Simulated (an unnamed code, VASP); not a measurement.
**One calculation of Ti11O20, two programs**

```xyz
31
Lattice="5.4514 0.0000 0.0000 1.5845 5.2160 0.0000 0.0000 0.0000 25.8940" Properties=species:S:1:pos:R:3 pbc="T T T"
Ti    1.5845    1.1747    7.5000
Ti    5.8947    4.3700    8.5894
Ti    3.1690    2.3493    9.6788
Ti    0.4433    0.3287   10.7682
Ti    4.7535    3.5240   11.8576
Ti    2.0278    1.5033   12.9470
Ti    6.3380    4.6987   14.0364
Ti    3.6123    2.6780   15.1258
Ti    0.8867    0.6573   16.2152
Ti    5.1968    3.8526   17.3046
Ti    2.4712    1.8320   18.3940
O     4.3462    3.2221    8.3522
O     1.6205    2.7820    8.5894
O     3.1330    0.7419    8.5894
O     0.4073    0.3019    8.8266
O     5.9307    4.3967   10.5310
O     3.2051    3.9567   10.7682
O     4.7175    1.9166   10.7682
O     1.9918    1.4766   11.0054
O     0.4794    0.3554   12.7098
O     4.7896    5.1314   12.9470
O     6.3020    3.0913   12.9470
O     3.5763    2.6513   13.1842
O     2.0639    1.5300   14.8886
O     4.7896    1.0900   15.1258
O     2.4351    4.2659   15.1258
O     5.1608    3.8259   15.3630
O     3.6484    2.7047   17.0674
O     0.9227    2.2647   17.3046
O     2.4351    0.2246   17.3046
O     6.7453    5.0006   17.5419
```

Alike in both runs: task single point; functional PBEsol; k mesh 5 × 5 × 1; occupations gaussian, width 0.05 eV; no spin polarisation.

|  | VASP | unnamed code |
| --- | --- | --- |
| version | VASP 6.6.1 | unnamed code |
| potentials or method | VASP PAW PBE potentials, release 64 (Ti_sv, O) | scalar-relativistic, plane waves, PAW |
| plane-wave cutoff (eV) | 520 | 420 |
| valence electrons in the cell | 252 | 252 |

The unnamed code gave:

| Property | Result |
| --- | --- |
| gap on the k mesh at the Fermi level (eV) | none |
| rms of the force components (eV/Å) | 1.133 |

Question: What did VASP give for the same quantities?

Answer: gap on the k mesh at the Fermi level (eV): none; rms of the force components (eV/Å): 1.127.

VASP's potentials were made for PBE, not for PBEsol. A gap of «none» marks a metal or a gap that the smearing closes. The unnamed code's warnings: xc potential rough in thin density.

How long it took:

- unnamed code: 36 s of wall time on 4 threads of an Intel Xeon 6975P-C (Granite Rapids), started by `dft run input.yaml --threads 4 --pin off --max-ram 10240MiB --backend cpu --events-out ev --progress --plain --runs-dir out`.

Each run was timed once on a shared host, so it is rough. A time includes anything else that the run computed. The unnamed code was a development build. These times show the scale of the cost.
